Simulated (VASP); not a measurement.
# SnSeO in VASP: notebook

Aim: see how the results for SnSeO move with the level of theory and the settings. Levels: PBE, r2SCAN. Tasks: single point.

All numbers are computed with VASP 6.6.1; they aren't measurements. Logs are shortened: lines on timing, memory, paths and dates and some standing lists are left out, and cuts for length are marked.

**1. The cell of the first run**

The cell holds a slab with vacuum, 3 atoms: a = 3.517 Å, b = 3.517 Å, c = 29.299 Å, α = 90.00°, β = 90.00°, γ = 120.00°.

**2. Single point, PBE**

Contents of INCAR:

```
ALGO = Normal
DIPOL = 0.5 0.5 0.307
EDIFF = 1E-6
ENCUT = 520
GGA = PE
IDIPOL = 3
ISIF = 2
ISMEAR = -1
LASPH = True
LCHARG = True
LDIPOL = True
LELF = True
LREAL = False
LVACPOTAV = True
LVHAR = True
LWAVE = False
NBANDS = 20
NELM = 80
PREC = Accurate
SIGMA = 0.02
```

Contents of KPOINTS:

```
k-points
0
Gamma
  12 12 1
```

Contents of POSCAR:

```
SnSeO
1.0
    3.5168856236      0.0000000000      0.0000000000
   -1.7584428118      3.0457122923      0.0000000000
    0.0000000000      0.0000000000     29.2993396888
Sn O Se
1 1 1
Direct
    0.0000000000      0.0000000000      0.3157927728
    0.3333333333      0.6666666667      0.3461964995
    0.6666666667      0.3333333333      0.2595332019
```

Potentials or basis: VASP PAW PBE potentials, release 64 (Sn_d, O, Se).

Command:

```bash
> cat potpaw_PBE.64/Sn_d/POTCAR potpaw_PBE.64/O/POTCAR potpaw_PBE.64/Se/POTCAR > POTCAR
> mpirun -np 1 vasp_std > vasp.out
```

OUTCAR:

```text
EDIFF = 1E-6
   ENCUT = 520
   GGA = PE
   ISIF = 2
   ISMEAR = -1
   LASPH = True
   LREAL = False
   NELM = 80
   PREC = Accurate

 ion  position               nearest neighbor table
   1  0.000  0.000  0.316-   2 2.22   2 2.22   2 2.22   3 2.62   3 2.62   3 2.62
   2  0.333  0.667  0.346-   1 2.22   1 2.22   1 2.22
   3  0.667  0.333  0.260-   1 2.62   1 2.62   1 2.62

  LATTYP: Found a hexagonal cell.
 ALAT       =     3.5168856236
 C/A-ratio  =     8.3310470753

  Lattice vectors:

 A1 = (   3.5168856236,   0.0000000000,   0.0000000000)
 A2 = (  -1.7584428118,   3.0457122923,   0.0000000000)
 A3 = (   0.0000000000,   0.0000000000,  29.2993396888)

Analysis of symmetry for initial positions (statically):
=====================================================================
 Subroutine PRICEL returns:
 Original cell was already a primitive cell.

 Routine SETGRP: Setting up the symmetry group for a
 hexagonal supercell.

 Subroutine GETGRP returns: Found  6 space group operations
 (whereof  6 operations were pure point group operations)
 out of a pool of 24 trial point group operations.

The static configuration has the point symmetry C_3v.

Analysis of symmetry for dynamics (positions and initial velocities):
=====================================================================
 Subroutine PRICEL returns:
 Original cell was already a primitive cell.

 Routine SETGRP: Setting up the symmetry group for a
 hexagonal supercell.

 Subroutine GETGRP returns: Found  6 space group operations
 (whereof  6 operations were pure point group operations)
 out of a pool of 24 trial point group operations.

The dynamic configuration has the point symmetry C_3v.

 Subroutine INISYM returns: Found  6 space group operations
 (whereof  6 operations are pure point group operations),
 and found     1 'primitive' translations

----------------------------------------------------------------------------------------

                                     Primitive cell

  volume of cell :     313.8376

  direct lattice vectors                    reciprocal lattice vectors
     3.516885624  0.000000000  0.000000000     0.284342486  0.164165211  0.000000000
    -1.758442812  3.045712292  0.000000000     0.000000000  0.328330421  0.000000000
     0.000000000  0.000000000 29.299339689     0.000000000  0.000000000  0.034130462

  length of vectors
     3.516885624  3.516885624 29.299339689     0.328330421  0.328330421  0.034130462

  position of ions in fractional coordinates (direct lattice)
     0.000000000  0.000000000  0.315792773
     0.333333333  0.666666667  0.346196500
     0.666666667  0.333333333  0.259533202

  ion indices of the primitive-cell ions
   primitive index   ion index
                 1           1
                 2           2
                 3           3

----------------------------------------------------------------------------------------

 KPOINTS: k-points

Automatic generation of k-mesh.
 Grid dimensions read from file:
 generate k-points for:   12   12    1

 Generating k-lattice:

  Cartesian coordinates                     Fractional coordinates (reciprocal lattice)
     0.023695207  0.013680434  0.000000000     0.083333333  0.000000000  0.000000000
     0.000000000  0.027360868  0.000000000     0.000000000  0.083333333  0.000000000
     0.000000000  0.000000000  0.034130462     0.000000000  0.000000000  1.000000000

  Length of vectors
     0.027360868  0.027360868  0.034130462

  Shift w.r.t. Gamma in fractional coordinates (k-lattice)
     0.000000000  0.000000000  0.000000000

 Subroutine IBZKPT returns following result:
 ===========================================

 Found     19 irreducible k-points:

 Following reciprocal coordinates:
            Coordinates               Weight
  0.000000  0.000000  0.000000      1.000000
  0.083333 -0.000000  0.000000      6.000000
  0.166667 -0.000000  0.000000      6.000000
  0.250000  0.000000  0.000000      6.000000
  0.333333 -0.000000  0.000000      6.000000
  0.416667  0.000000  0.000000      6.000000
[... 11 lines left out ...]
  0.333333  0.250000  0.000000     12.000000
  0.333333  0.333333  0.000000      2.000000
   k-points           NKPTS =     19   k-points in BZ     NKDIM =     19   number of bands    NBANDS=     20
   number of dos      NEDOS =    301   number of ions     NIONS =      3
   total plane-waves  NPLWV = 175616
   dimension x,y,z NGX =    28 NGY =   28 NGZ =  224
   dimension x,y,z NGXF=    56 NGYF=   56 NGZF=  448
   ions per type =               1   1   1
   NGX,Y,Z   is equivalent  to a cutoff of  13.24, 13.24, 12.71 a.u.
   NGXF,Y,Z  is equivalent  to a cutoff of  26.47, 26.47, 25.42 a.u.
 SYSTEM =  unknown system
   PREC   = accura    normal or accurate (medium, high low for compatibility)
   ISTART =      0    job   : 0-new  1-cont  2-samecut
   ICHARG =      2    charge: 1-file 2-atom 10-const
   ISPIN  =      1    spin polarized calculation?
   LNONCOLLINEAR =      F non collinear calculations
   LSORBIT =      F    spin-orbit coupling
   LASPH  =      T    aspherical Exc in radial PAW
   ENCUT  =  520.0 eV  38.22 Ry    6.18 a.u.   6.54  6.54 54.48*2*pi/ulx,y,z
   NELM   =     80;   NELMIN=  2; NELMDL= -5     # of ELM steps
   EDIFF  = 0.1E-05   stopping-criterion for ELM
   LREAL  =      F    real-space projection
   EDIFFG = 0.1E-04   stopping-criterion for IOM
   NSW    =      0    number of steps for IOM
   IBRION =     -1    ionic relax: 0-MD 1-quasi-New 2-CG
   NFREE  =      0    steps in history (QN), initial steepest desc. (CG)
   ISIF   =      2    stress and relaxation
   ISYM   =      2    0-nonsym 1-usesym 2-fastsym
   POTIM  = 0.5000    time-step for ionic-motion
   TEBEG  =    0.0;   TEEND  =   0.0 temperature during run
   PSTRESS=    0.0 pullay stress
   NELECT =      26.0000    total number of electrons
   NUPDOWN=      -1.0000    fix difference up-down
   EMIN   =  10.00;   EMAX   =-10.00  energy-range for DOS
   EFERMI =   0.00;   METHOD = LEGACY
   ISMEAR =    -1;   SIGMA  =   0.02  broadening in eV -4-tet -1-fermi 0-gaus
   EFERMI_NEDOS =   21; number of points for ismear=-14 and -15
   IALGO  =     38    algorithm
   IMIX   =      4    mixing-type and parameters
     AMIX     =   0.40;   BMIX     =  1.00
     AMIX_MAG =   1.60;   BMIX_MAG =  1.00
  volume/ion in A,a.u.               =     104.61       705.96
  Fermi-wavevector in a.u.,A,eV,Ry     =   0.713670  1.348641  6.929792  0.509325
  Thomas-Fermi vector in A             =   1.801369
   LORBIT       =      0    0 simple, 1 ext, 2 COOP (PROOUT), +10 PAW based schemes
   GGA     = PE    functional components
   LHFCALC =     F    Hartree Fock is set to
   AEXX    =    0.0000 exact exchange contribution
   IVDW    =     0    specifies the selected vdW correction
   LEPSILON=     F    determine dielectric tensor
   LRPA    =     F    only Hartree local field effects (RPA)
 non-spin polarized calculation
  energy-cutoff  :      520.00
  volume of cell :      313.84
 maximum number of plane-waves:      8569
 NGX is ok and might be reduce to    28
   NGX = 13   NGY = 13   NGZ =109

 dipolmoment           0.000000      0.000000     -0.001884 electrons x Angstroem

 number of electron      26.0000002 magnetization

 dipolmoment           0.000000      0.000000      0.018541 electrons x Angstroem

 Free energy of the ion-electron system (eV)
  ---------------------------------------------------
  ext. energy  EPLUGINS =         0.00000000
  ---------------------------------------------------
  free energy    TOTEN  =       -14.18742711 eV

  energy without entropy =      -14.18695308  energy(sigma->0) =      -14.18719010

 E-fermi :  -3.3465     XC(G=0):  -2.1796

 val. band max:       -3.3486435125   @ k =   0.0000   0.0000   0.0000
 cond. band min:      -3.1753186220   @ k =   0.0833  -0.0000   0.0000
 fundamental gap:      0.1733248906
 Fermi energy:        -3.3465178417

 k-point     1 :       0.0000    0.0000    0.0000
  band No.  band energies     occupation
      1     -25.3996      2.00000
      2     -25.3324      2.00000
      3     -25.3324      2.00000
      4     -25.2610      2.00000
      5     -25.2610      2.00000
      6     -22.1082      2.00000
[... 12 lines left out ...]
     19       2.3720      0.00000
     20       2.5950      0.00000

 k-point     2 :       0.0833   -0.0000    0.0000
  band No.  band energies     occupation
      1     -25.4062      2.00000
      2     -25.3357      2.00000
      3     -25.3270      2.00000
      4     -25.2644      2.00000
      5     -25.2598      2.00000
      6     -22.0596      2.00000
[... 12 lines left out ...]
     19       2.4635      0.00000
     20       2.5499      0.00000

 k-point     3 :       0.1667   -0.0000    0.0000
  band No.  band energies     occupation
      1     -25.4388      2.00000
      2     -25.3312      2.00000
      3     -25.3151      2.00000
      4     -25.2716      2.00000
      5     -25.2535      2.00000
      6     -21.9233      2.00000
[... 12 lines left out ...]
     19       2.7700      0.00000
     20       3.0118      0.00000

 k-point     4 :       0.2500    0.0000    0.0000
  band No.  band energies     occupation
      1     -25.4945      2.00000
      2     -25.3188      2.00000
      3     -25.3068      2.00000
      4     -25.2748      2.00000
      5     -25.2367      2.00000
      6     -21.7274      2.00000
[... 12 lines left out ...]
     19       3.2213      0.00000
     20       3.3963      0.00000

 k-point     5 :       0.3333   -0.0000    0.0000
  band No.  band energies     occupation
      1     -25.5516      2.00000
      2     -25.3165      2.00000
      3     -25.3053      2.00000
      4     -25.2650      2.00000
      5     -25.2129      2.00000
      6     -21.5183      2.00000
[... 12 lines left out ...]
     19       3.8042      0.00000
     20       3.8043      0.00000

 k-point     6 :       0.4167    0.0000    0.0000
  band No.  band energies     occupation
      1     -25.5928      2.00000
      2     -25.3206      2.00000
      3     -25.3063      2.00000
      4     -25.2516      2.00000
      5     -25.1932      2.00000
      6     -21.3553      2.00000
[... 12 lines left out ...]
     19       4.1013      0.00000
     20       4.5768      0.00000

 k-point     7 :       0.5000    0.0000    0.0000
  band No.  band energies     occupation
      1     -25.6078      2.00000
      2     -25.3227      2.00000
      3     -25.3069      2.00000
      4     -25.2461      2.00000
      5     -25.1857      2.00000
      6     -21.2932      2.00000
[... 12 lines left out ...]
     19       4.7918      0.00000
     20       5.3649      0.00000
[... 162 lines left out ...]
 k-point    15 :       0.3333    0.1667    0.0000
  band No.  band energies     occupation
      1     -25.5711      2.00000
      2     -25.3363      2.00000
      3     -25.3012      2.00000
      4     -25.2600      2.00000
      5     -25.2076      2.00000
      6     -21.2850      2.00000
[... 12 lines left out ...]
     19       4.5530      0.00000
     20       4.8996      0.00000

 k-point    16 :       0.4167    0.1667    0.0000
  band No.  band energies     occupation
      1     -25.5811      2.00000
      2     -25.3377      2.00000
      3     -25.3031      2.00000
      4     -25.2510      2.00000
      5     -25.2083      2.00000
      6     -21.2290      2.00000
[... 12 lines left out ...]
     19       5.1383      0.00000
     20       5.7526      0.00000

 k-point    17 :       0.2500    0.2500    0.0000
  band No.  band energies     occupation
      1     -25.5560      2.00000
      2     -25.3484      2.00000
      3     -25.2855      2.00000
      4     -25.2756      2.00000
      5     -25.2131      2.00000
      6     -21.2823      2.00000
[... 12 lines left out ...]
     19       4.7681      0.00000
     20       5.0083      0.00000

 k-point    18 :       0.3333    0.2500    0.0000
  band No.  band energies     occupation
      1     -25.5611      2.00000
      2     -25.3589      2.00000
      3     -25.2840      2.00000
      4     -25.2611      2.00000
      5     -25.2231      2.00000
      6     -21.1913      2.00000
[... 12 lines left out ...]
     19       5.3947      0.00000
     20       5.7199      0.00000

 k-point    19 :       0.3333    0.3333    0.0000
  band No.  band energies     occupation
      1     -25.5544      2.00000
      2     -25.3700      2.00000
      3     -25.2680      2.00000
      4     -25.2645      2.00000
      5     -25.2360      2.00000
      6     -21.1559      2.00000
[... 12 lines left out ...]
     19       5.7110      0.00000
     20       6.0974      0.00000

------------------------ aborting loop because EDIFF is reached ----------------------------------------

  FORCE on cell =-STRESS in cart. coord.  units (eV):
  Direction    XX          YY          ZZ          XY          YZ          ZX
  --------------------------------------------------------------------------------------
  -------------------------------------------------------------------------------------
  Total        1.3746038      1.3746038      1.1306412      0.0000000      0.0000000      0.0000000
  in kB        7.0175122      7.0175122      5.7720545      0.0000000      0.0000000      0.0000000
  external PRESSURE =       6.6023596 kB  Pullay stress =       0.0000000 kB

 VOLUME and BASIS-vectors are now :
 -----------------------------------------------------------------------------
  energy-cutoff  :      520.00
  volume of cell :      313.84
      direct lattice vectors                 reciprocal lattice vectors
     3.516885624  0.000000000  0.000000000     0.284342486  0.164165211  0.000000000
    -1.758442812  3.045712292  0.000000000     0.000000000  0.328330421  0.000000000
     0.000000000  0.000000000 29.299339689     0.000000000  0.000000000  0.034130462

 POSITION                                       TOTAL-FORCE (eV/Angst)
 -----------------------------------------------------------------------------------
      0.00000      0.00000      9.25252         0.000000     -0.000000      0.175915
     -0.00000      2.03047     10.14333        -0.000000      0.000000      0.344377
      1.75844      1.01524      7.60415        -0.000000     -0.000000     -0.520292
 -----------------------------------------------------------------------------------
    total drift:                                0.000000     -0.000000      0.000210

  FREE ENERGIE OF THE ION-ELECTRON SYSTEM (eV)
  ---------------------------------------------------
  free  energy   TOTEN  =       -14.1874271065 eV

  energy  without entropy=      -14.1869530843  energy(sigma->0) =      -14.18719010

 vacuum level on the upper side and lower side of the slab         2.146         1.832
```

Run time: 2.8 min. Hardware: 1 thread of Intel Xeon Platinum 8375C at 2.90GHz (Ice Lake), shared host; peak memory 0.51 GiB.

Results:

| Item | Value |
| --- | --- |
| Free energy | -14.1874 eV |
| Largest force | 0.520 eV/Å |
| Band gap on the k mesh | zero (filled and empty bands touch) |

Forces in eV/Å, atoms in the order of the input:
```
Sn   0.000  0.000  0.176
O    0.000  0.000  0.344
Se   0.000  0.000 -0.520
```

Caveat: spin-orbit coupling is left out, which moves the levels of the heavy elements.

(Continued in part 2 of 2.)

The gap in the log of VASP goes by the Fermi energy; the results here count the filled bands.